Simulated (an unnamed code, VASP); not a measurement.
Li2S: VASP beside the unnamed code

File INCAR:

```
ALGO = Normal
EDIFF = 1E-7
EDIFFG = -0.01
ENCUT = 750
GGA = PE
GGA_COMPAT = F
IBRION = 2
ISIF = 3
ISMEAR = 0
LASPH = T
LCHARG = F
LREAL = F
LWAVE = F
NELM = 120
NELMIN = 4
NSW = 80
PREC = Accurate
SIGMA = 0.02
```

The input KPOINTS:

```
k-points
0
Gamma
  9 9 9
```

Contents of POSCAR:

```
Li2S
1.0
    2.1008183220      1.2129080238      3.4285118596
   -2.1008183220      1.2129080238      3.4285118596
    0.0000000000     -2.4258160475      3.4285118596
Li S
2 1
Direct
    0.7499250918      0.7499250918      0.7499250918
    0.2500749082      0.2500749082      0.2500749082
    0.0000000000      0.0000000000      0.0000000000
```

Input for the unnamed code:

```yaml
crystal:
  lattice:
    - [2.100818322, 1.2129080238, 3.4285118596]
    - [-2.100818322, 1.2129080238, 3.4285118596]
    - [0.0, -2.4258160475, 3.4285118596]
  atoms:
    - { symbol: Li, position: [0.7499250918, 0.7499250918, 0.7499250918] }
    - { symbol: Li, position: [0.2500749082, 0.2500749082, 0.2500749082] }
    - { symbol: S, position: [0.0, 0.0, 0.0] }
basis:
  ecutwfc: 420
kpoints:
  mp_grid: { grid: [9, 9, 9] }
hamiltonian:
  xc: pbe
scf:
  occupations: { method: gaussian, width: 0.02 }
output:
  forces: true
  stress: true
  eigenvalues: true
relax:
  adjacent_minimum: "off"
  f_tol: 0.01
  max_steps: 60
  cell: { stress_tol: 0.1 }
```

Alike in both runs: task relaxation of cell and atoms; functional PBE; k mesh 9 × 9 × 9; occupations gaussian, width 0.02 eV; no spin polarisation.

|  | VASP | unnamed code |
| --- | --- | --- |
| version | VASP 6.6.1 | unnamed code |
| potentials or method | VASP PAW PBE potentials, release 64 (Li_sv, S), cutoff 750 eV | scalar-relativistic, plane waves, PAW |
| valence electrons in the cell | 12 | 12 |

The unnamed code gave:

* gap on the k mesh at the Fermi level, each at its own relaxed structure (eV): 3.48
* relaxed volume (Å³/atom): 15.48
* relaxed cell length with the largest relative difference (Å): 4.034

**Question.** Estimate VASP's values.

**Answer.** gap on the k mesh at the Fermi level, each at its own relaxed structure (eV): 3.48; relaxed volume (Å³/atom): 15.44; relaxed cell length with the largest relative difference (Å): 4.031.

Run times:

- unnamed code: 14 s of wall time on 1 thread (processor not recorded), started by `dft run input.yaml --threads 1 --pin off --max-ram 1331MiB --backend cpu --events-out ev --progress --plain --runs-dir out`.

Each time is that of a single run on a shared host, so it is rough. The unnamed code's time covers its whole relaxation, of 5 steps. The unnamed code was a development build. These times show the scale of the cost.
